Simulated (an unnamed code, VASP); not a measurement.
## Two plane-wave programs on GaAs

```
Ga As
1.0
     3.91869    0.00000    0.00000
     0.00000   12.21726    0.00000
     0.00000    0.00000    5.68996
Ga As
6 6
Direct
  0.00000 0.65231 0.11960
  0.50000 0.84769 0.88040
  0.00000 0.00000 0.38106
  0.50000 0.15231 0.88040
  0.00000 0.34769 0.11960
  0.50000 0.50000 0.61894
  0.50000 0.65231 0.88040
  0.00000 0.84769 0.11960
  0.50000 0.00000 0.61894
  0.00000 0.15231 0.11960
  0.50000 0.34769 0.88040
  0.00000 0.50000 0.38106
```

Alike in both runs: task relaxation of cell and atoms; functional PBE; k mesh 4 × 2 × 4; occupations gaussian, width 0.1 eV; no spin polarisation.

|  | VASP | unnamed code |
| --- | --- | --- |
| version | VASP 6.6.1 | unnamed code |
| potentials or method | VASP PAW PBE potentials, release 64 (Ga_d, As), cutoff 600 eV | scalar-relativistic, plane waves, PAW |
| valence electrons in the cell | 108 | 168 |

```csv
,VASP,unnamed code,unnamed code less VASP
"gap on the k mesh at the Fermi level, each at its own relaxed structure (eV)",0.05,0.03,-0.018
relaxed volume (Å³/atom),26.31,26.22,-0.090
relaxed length of the cell vector where the two differ most in proportion (Å),6.184,6.159,-0.0249
```

VASP's potentials hold 108 valence electrons a cell and the unnamed code's 168, so a difference there can come from the potentials and not from the codes.

Noted on VASP's run: the volume moved by over 15 %.

Time and hardware:

- unnamed code: 271 s of wall time on 1 thread of an Arm Neoverse V1, started by `dft run input.yaml --threads 1 --pin off --max-ram 2560MiB --backend cpu --events-out ev --progress --plain --runs-dir out`.

Each time is that of a single run on a host shared with other jobs, which can slow it. The unnamed code's time covers its whole relaxation, of 6 steps. The unnamed code was a development build.
